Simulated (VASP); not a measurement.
# MgSi6O16 (a cell with a defect) in VASP: notebook, part 2 of 2

VASP 6.6.1. Earlier steps stand in the parts before.

## 3. Single point, PBE

INCAR reads:

```
SYSTEM = MgSi6O16
  PREC = Accurate
  ENCUT = 520
  EDIFF = 1E-6
  ISMEAR = -1
  SIGMA = 0.01
  LREAL = .False.
  LASPH = .True.
  NELM = 120
  ALGO = Normal
  ISIF = 2
  LWAVE = .False.
  LCHARG = .True.
  GGA = PE
  LELF = .True.
  LVHAR = .True.
  NELECT = 126.0
  NBANDS = 78
  GGA_COMPAT = .False.
```

KPOINTS reads:

```
regular mesh
0
Gamma
  1 1 1
  0 0 0
```

POSCAR reads:

```
MgSi6O16
1.0
    0.0000000000      5.0813926900      7.0944098900
    5.0813926900      0.0000000000      7.0944098900
    5.0813926900      5.0813926900      0.0000000000
Si Mg O
6 1 16
Direct
    0.2376856458      0.2583305426      0.4466627004
    0.7539371684      0.7699808756      0.9227418570
    0.5750189181      0.1598674204      0.6159289952
    0.4421863025      0.8215095078      0.3766858454
    0.9180833760      0.3308935157      0.8845595043
    0.0271410363     -0.0069548284      0.2739859244
    0.4493186033      0.5174983547     -0.1459801790
    0.0983126324      0.2260305968      0.6841366462
    0.5946127019      0.7582442048      0.1510297984
    0.5004255844      0.3050234826      0.7571953643
    1.0694673405      0.8176384867      0.1869730164
    0.3969847649      0.2846726224      0.4789927466
    0.8996738442      0.8222418944      0.9021734101
    0.2095294052      0.8905049751      0.3901827761
    0.7118333989      0.3521472057      0.9365346815
    0.0315946137      0.1775811950      0.0884007803
    0.5257775226      0.6441841307      0.5723944868
    0.4082463627      0.0262664890      0.3830460405
    0.8804902757      0.5489351532      0.8509934935
    0.2806275235      0.7270502889      1.0450906022
    0.8009280479      0.0884872093      0.4378630066
    0.1051366441      0.4303214117      0.2793300391
    0.5941865084      0.9448059823      0.7521845583
```

Potentials or basis: VASP PAW PBE potentials, release 64 (Si, Mg, O).

On the command line:

```sh
$ cat potpaw_PBE.64/Si/POTCAR potpaw_PBE.64/Mg/POTCAR potpaw_PBE.64/O/POTCAR > POTCAR
$ mpirun -np 1 vasp_gam > vasp.out
```

OUTCAR:

```text
SYSTEM = MgSi6O16
   PREC = Accurate
   ENCUT = 520
   EDIFF = 1E-6
   ISMEAR = -1
   LREAL = .False.
   LASPH = .True.
   NELM = 120
   ISIF = 2
   GGA = PE
   NELECT = 126.0

 ion  position               nearest neighbor table
   1  0.238  0.258  0.447-  22 1.55  18 1.66  12 1.66   8 1.68   3 3.10   4 3.13
   2  0.754  0.770  0.923-  13 1.55  19 1.66   9 1.68  23 1.68   3 2.92
   3  0.575  0.160  0.616-  10 1.58  12 1.65  23 1.65  21 1.69   2 2.92   1 3.10
   4  0.442  0.822  0.377-  17 1.57  18 1.62   9 1.64  14 1.66   1 3.13   7 3.36
   5  0.918  0.331  0.885-  15 1.57  19 1.63   8 1.64  16 1.66   6 3.02   7 3.33
   6  0.027  0.993  0.274-  14 1.62  16 1.63  21 1.64  11 1.65  20 2.52   5 3.02
[... 313 lines left out ...]
  in kB       62.4672017    133.1792514    110.1631996      1.2509716     -6.4193138     33.8513972
  external PRESSURE =     101.9365509 kB  Pullay stress =       0.0000000 kB

 VOLUME and BASIS-vectors are now :
 -----------------------------------------------------------------------------
  energy-cutoff  :      520.00
  volume of cell :      366.36
      direct lattice vectors                 reciprocal lattice vectors
     0.000000000  5.081392690  7.094409890    -0.098398221  0.098398221  0.070478025
     5.081392690  0.000000000  7.094409890     0.098398221 -0.098398221  0.070478025
     5.081392690  5.081392690  0.000000000     0.098398221  0.098398221 -0.070478025

 POSITION                                       TOTAL-FORCE (eV/Angst)
 -----------------------------------------------------------------------------------
      3.58235      3.47744      3.51894        -0.009518      0.120293     -0.011312
      8.60139      8.51986     10.81130        -0.027947     -0.027751     -0.135564
      3.94213      6.05167      5.21358        -0.061573     -0.024792      0.030181
      6.08850      4.16101      8.96518        -0.018158     -0.045984      0.007995
      6.17619      9.15994      8.86075        -0.018946      0.030649      0.056098
      6.43828      1.53014      7.23762         0.066366      0.020638     -0.003176
[... 15 lines left out ...]
      3.60602      1.95363      3.79876         0.002047     -0.148821      0.021455
      8.62308      6.84144     10.91824        -0.005225      0.006504     -0.018319
 -----------------------------------------------------------------------------------
    total drift:                               -0.000482      0.000612     -0.000849

  FREE ENERGIE OF THE ION-ELECTRON SYSTEM (eV)
  ---------------------------------------------------
  free  energy   TOTEN  =      -161.5405361875 eV

  energy  without entropy=     -161.5405361874  energy(sigma->0) =     -161.54053619
```

OSZICAR:

```text
N       E                     dE             d eps       ncg     rms          rms(c)
DAV:   1     0.120907779232E+04    0.12091E+04   -0.73613E+04   164   0.155E+03
DAV:   2    -0.753490505598E+02   -0.12844E+04   -0.12464E+04   202   0.369E+02
DAV:   3    -0.189866170576E+03   -0.11452E+03   -0.11388E+03   176   0.121E+02
DAV:   4    -0.192301396209E+03   -0.24352E+01   -0.24254E+01   192   0.189E+01
DAV:   5    -0.192348912703E+03   -0.47516E-01   -0.47445E-01   192   0.258E+00    0.390E+01
DAV:   6    -0.161808524442E+03    0.30540E+02   -0.13180E+02   170   0.391E+01    0.177E+01
DAV:   7    -0.161644591457E+03    0.16393E+00   -0.41244E+00   184   0.751E+00    0.735E+00
DAV:   8    -0.161497178764E+03    0.14741E+00   -0.61300E-01   184   0.347E+00    0.262E+00
DAV:   9    -0.161515726003E+03   -0.18547E-01   -0.12586E-01   184   0.190E+00    0.625E-01
DAV:  10    -0.161534340628E+03   -0.18615E-01   -0.38441E-02   168   0.800E-01    0.353E-01
DAV:  11    -0.161538304404E+03   -0.39638E-02   -0.58518E-03   192   0.393E-01    0.155E-01
DAV:  12    -0.161540296373E+03   -0.19920E-02   -0.19860E-03   168   0.188E-01    0.596E-02
DAV:  13    -0.161540490072E+03   -0.19370E-03   -0.47631E-04   200   0.101E-01    0.227E-02
DAV:  14    -0.161540523610E+03   -0.33538E-04   -0.52788E-05   168   0.337E-02    0.110E-02
DAV:  15    -0.161540534586E+03   -0.10976E-04   -0.19583E-05   184   0.208E-02    0.586E-03
DAV:  16    -0.161540535905E+03   -0.13193E-05   -0.22848E-06   136   0.767E-03    0.321E-03
DAV:  17    -0.161540536187E+03   -0.28197E-06   -0.53084E-07   120   0.360E-03
   1 F= -.16154054E+03 E0= -.16154054E+03  d E =-.111085E-10
```

stdout:

```text
POSCAR found type information on POSCAR SiMgO
 POSCAR found :  3 types and      23 ions
 scaLAPACK will be used
 -----------------------------------------------------------------------------
|                                                                             |
|                                                                             |
|     You have a (more or less) 'large supercell' and for larger cells it     |
|     might be more efficient to use real-space projection operators.         |
|     Therefore, try LREAL= Auto in the INCAR file.                           |
|     Mind: For very accurate calculation, you might also keep the            |
|     reciprocal projection scheme (i.e. LREAL=.FALSE.).                      |
|                                                                             |
 -----------------------------------------------------------------------------

 LDA part: xc-table for (Slater+PW92), standard interpolation
 POSCAR, INCAR and KPOINTS ok, starting setup
 FFT: planning ... GRIDC
 FFT: planning ... GRID_SOFT
 FFT: planning ... GRID
 WAVECAR not read
 entering main loop
 the old and the new charge density differ
 old charge density:   122.00000 new  126.00000
    0.390E+01
```

It took 84 s on 1 thread of Intel Xeon 8481C, shared host; peak memory 0.56 GiB.

Results:

```
Free energy   : -161.5405 eV
Largest force : 0.170 eV/Å
```

Forces in eV/Å, atoms in the order of the input:
```
Si  -0.010  0.120 -0.011
Si  -0.028 -0.028 -0.136
Si  -0.062 -0.025  0.030
Si  -0.018 -0.046  0.008
Si  -0.019  0.031  0.056
Si   0.066  0.021 -0.003
Mg  -0.026  0.012  0.016
O   -0.011 -0.003  0.021
O   -0.008 -0.010  0.015
O    0.103  0.019  0.042
O    0.068 -0.044 -0.114
O   -0.006 -0.005 -0.021
O    0.017  0.055  0.134
O   -0.011  0.010  0.026
O    0.032 -0.062 -0.074
O   -0.004 -0.013  0.010
O    0.020  0.090 -0.062
O    0.020 -0.011  0.004
O    0.017 -0.001  0.000
O   -0.149  0.034  0.074
O    0.012 -0.001 -0.019
O    0.002 -0.149  0.021
O   -0.005  0.007 -0.018
```

Caveat: the k points lie up to 0.98 Å⁻¹ apart, too coarse for converged energies, forces and pressures; the cell carries a net charge on a neutralising background, which shifts energy and pressure; the cell is charged against a uniform background, so pressure and absolute levels hang on convention.
